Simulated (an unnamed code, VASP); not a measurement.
This is a calculation of CuO for the unnamed code.

The input input.yaml:

```yaml
crystal:
  lattice:
    - [2.8985710625, 0.0, 0.0]
    - [0.0393315255, 2.8983481113, 0.0]
    - [0.0176112532, 0.0173591088, 5.2106205905]
  atoms:
    - { symbol: Cu, position: [0.0, 0.5, 0.0] }
    - { symbol: Cu, position: [0.5, 0.0, 0.5] }
    - { symbol: O, position: [0.99842397, 0.00167178, 0.7498871] }
    - { symbol: O, position: [0.00157603, 0.99832822, 0.2501129] }
hamiltonian:
  xc: r2scan
  pseudopotentials: { kind: paw }
kpoints:
  mp_grid: { grid: [9, 9, 5] }
scf:
  occupations: { method: fermi_dirac, width: 0.05 }
output:
  forces: true
  stress: true
  eigenvalues: true
```

Potentials or basis: unnamed-code PAW.

The run is started by

```sh
$ dft run input.yaml --threads 2 --pin off --max-ram 5632MiB --backend cpu --events-out ev --progress --plain --runs-dir out
```

Task: Set up the same calculation for VASP 6.6.1. Potentials there: VASP PAW PBE potentials, release 64 (Cu, O).

Result: As run (the cutoff follows the program's own potentials):

Contents of POSCAR:

```
CuO
1.0
    2.8985710625      0.0000000000      0.0000000000
    0.0393315255      2.8983481113      0.0000000000
    0.0176112532      0.0173591088      5.2106205905
Cu O
2 2
Direct
    0.0000000000      0.5000000000      0.0000000000
    0.5000000000      0.0000000000      0.5000000000
    0.9984239700      0.0016717800      0.7498871000
    0.0015760300      0.9983282200      0.2501129000
```

Contents of INCAR.step1:

```
PREC = Accurate
ENCUT = 520
ISMEAR = -1
SIGMA = 0.05
LREAL = F
LASPH = T
NELM = 60
NBANDS = 25
GGA = PE
ALGO = Normal
EDIFF = 1E-4
LWAVE = T
LCHARG = F
```

Contents of INCAR.step2:

```
PREC = Accurate
ENCUT = 520
EDIFF = 1E-7
ISMEAR = -1
SIGMA = 0.05
LREAL = F
LASPH = T
NELM = 60
ALGO = Normal
ISIF = 2
LWAVE = F
LCHARG = F
METAGGA = R2SCAN
LMIXTAU = T
NBANDS = 25
ISTART = 1
```

KPOINTS

```
Automatic mesh
0
Gamma
  9 9 5
```

Potentials or basis: VASP PAW PBE potentials, release 64 (Cu, O).

The run is started by

```bash
$ cat potpaw_PBE.64/Cu/POTCAR potpaw_PBE.64/O/POTCAR > POTCAR
$ cp INCAR.step1 INCAR
$ mpirun -np 1 vasp_std > vasp.out
$ cp INCAR.step2 INCAR
$ mpirun -np 1 vasp_std > vasp.out
```

Both were run:

|  | VASP | unnamed code | unnamed code less VASP |
| --- | --- | --- | --- |
| gap on the k mesh at the Fermi level (eV) | none | none | - |
| pressure (GPa) | -3.0 | -4.0 | -0.92 |
| traceless stress, the component that is largest in VASP (GPa) | -2.34 | -2.68 | -0.341 |
| rms of the force components (eV/Å) | 0.005 | 0.005 | +0.0003 |

VASP's potentials were made for PBE, not for r2SCAN. Atom by atom the forces differ by 0.000 eV/Å (rms over components). A gap of «none» marks a metal or a gap that the smearing closes. VASP's potentials hold 34 valence electrons a cell and the unnamed code's 50, so a difference there can come from the potentials and not from the codes.

Time and hardware:

|  | unnamed code | VASP |
| --- | --- | --- |
| wall time | 13 s | not given |
| run on | 2 threads | 1 core |
| processor | Arm Neoverse V2 | Intel Xeon 6975P-C (Granite Rapids) |
| launch command | `dft run input.yaml --threads 2 --pin off --max-ram 5632MiB --backend cpu --events-out ev --progress --plain --runs-dir out` | `mpirun -np 1 vasp_std > vasp.out` |

Each run was timed once on a shared host, so it is rough. A time includes anything else that the run computed. The unnamed code was a development build. These times show the scale of the cost.
